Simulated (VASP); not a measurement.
A run of VASP 6.6.1:

The input INCAR:

```
SYSTEM = Cd3O
ALGO = Normal
EDIFF = 1E-6
ENCUT = 600
GGA = PE
GGA_COMPAT = .False.
ISIF = 2
ISMEAR = 0
LASPH = .True.
LCHARG = .True.
LELF = .True.
LREAL = .False.
LVHAR = .True.
LWAVE = .False.
NBANDS = 29
NELM = 120
PREC = Accurate
SIGMA = 0.2
```

File KPOINTS:

```
k-points
0
Gamma
  5 5 5
  0 0 0
```

Contents of POSCAR:

```
Cd3O
1.0
   -2.6746724309      2.6746724309      2.7015892399
    2.6746724309     -2.6746724309      2.7015892399
    2.6746724309      2.6746724309     -2.7015892399
Cd O
3 1
Direct
    0.7500000000      0.2500000000      0.5000000000
    0.2500000000      0.7500000000      0.5000000000
    0.5000000000      0.5000000000      0.0000000000
    0.0000000000      0.0000000000      0.0000000000
```

Potentials or basis: VASP PAW PBE potentials, release 64 (Cd, O).

The run is started by

```bash
$ cat potpaw_PBE.64/Cd/POTCAR potpaw_PBE.64/O/POTCAR > POTCAR
$ mpirun -np 1 vasp_std > vasp.out
```

Hardware: 1 thread of Intel Xeon 8481C, with other jobs on the host.

Q: How long does it take, and how much memory?

A: It took 86 s on 1 thread of Intel Xeon 8481C, on a shared host, peak memory 0.25 GiB. Counts: scf iterations 14, k points 18.
